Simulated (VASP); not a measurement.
Set up this calculation in VASP 6.6.1, as the native input.

* Task: single point
* Functional: PBE
* Potentials or basis: VASP PAW PBE potentials, release 64 (Zn, F)
* Cutoff: 520 eV
* k mesh: 6 × 6 × 6
* Occupations: gaussian, width 0.02 eV
* Spin: no spin polarisation
* Dipole correction: no
* k mesh for the DOS: 9 × 9 × 9
* Occupations for the DOS: tetrahedron
* Further INCAR settings: ALGO = Normal; EDIFF = 1e-06

Crystal: ZnF2.

```xyz
6
Lattice="0.0000 4.4279 4.4279 4.4279 0.0000 4.4279 4.4279 4.4279 0.0000" Properties=species:S:1:pos:R:3 pbc="T T T"
Zn    6.6418    6.6418    6.6418
Zn    4.4279    4.4279    4.4279
F     5.5349    5.5349    5.5349
F     3.3209    3.3209    5.5349
F     3.3209    5.5349    3.3209
F     5.5349    3.3209    3.3209
```

One way to write it, as run:

POSCAR

```
ZnF2
1.0
    0.0000000000      4.4278991169      4.4278991169
    4.4278991169      0.0000000000      4.4278991169
    4.4278991169      4.4278991169      0.0000000000
Zn F
2 4
Direct
    0.7500000000      0.7500000000      0.7500000000
    0.5000000000      0.5000000000      0.5000000000
    0.6250000000      0.6250000000      0.6250000000
    0.6250000000      0.6250000000      0.1250000000
    0.6250000000      0.1250000000      0.6250000000
    0.1250000000      0.6250000000      0.6250000000
```

INCAR.step1

```
PREC     = Accurate       # precision mode
ENCUT    = 520            # plane-wave cutoff, eV
EDIFF    = 1E-6           # SCF threshold, eV
ISMEAR   = 0              # smearing method
SIGMA    = 0.02           # smearing width, eV
LREAL    = F              # projectors in reciprocal space
LASPH    = T              # aspherical terms in the spheres
NELM     = 100            # most SCF steps
ALGO     = Normal         # electronic algorithm
ISIF     = 2              # what is computed and relaxed
LWAVE    = F              # write WAVECAR
LCHARG   = T              # write CHGCAR
GGA      = PE             # functional
NBANDS   = 35             # bands
```

KPOINTS.step1

```
Automatic mesh
0
Gamma
  6 6 6
```

INCAR.step2

```
PREC     = Accurate       # precision mode
ENCUT    = 520            # plane-wave cutoff, eV
EDIFF    = 1E-6           # SCF threshold, eV
ISMEAR   = -5             # smearing method
SIGMA    = 0.02           # smearing width, eV
LREAL    = F              # projectors in reciprocal space
LASPH    = T              # aspherical terms in the spheres
NELM     = 100            # most SCF steps
ALGO     = Normal         # electronic algorithm
ISIF     = 2              # what is computed and relaxed
LWAVE    = F              # write WAVECAR
LCHARG   = F              # write CHGCAR
GGA      = PE             # functional
LORBIT   = 11             # projections on sites
NEDOS    = 2001           # points of the DOS
ICHARG   = 11             # starting density
```

KPOINTS.step2

```
Automatic mesh
0
Gamma
  9 9 9
```

Potentials or basis: VASP PAW PBE potentials, release 64 (Zn, F).

Run with:

```bash
$ cat potpaw_PBE.64/Zn/POTCAR potpaw_PBE.64/F/POTCAR > POTCAR
$ cp INCAR.step1 INCAR
$ cp KPOINTS.step1 KPOINTS
$ mpirun -np 1 vasp_std > vasp.out
$ cp INCAR.step2 INCAR
$ cp KPOINTS.step2 KPOINTS
$ mpirun -np 1 vasp_std > vasp.out
```

It gave:

* Valence electrons inside the program's atomic spheres: Zn 10.68; F 6.09

It took 3.9 min on 1 thread of Intel(R) Xeon(R) Platinum 8488C (Sapphire Rapids), on a shared host, peak memory 0.37 GiB.
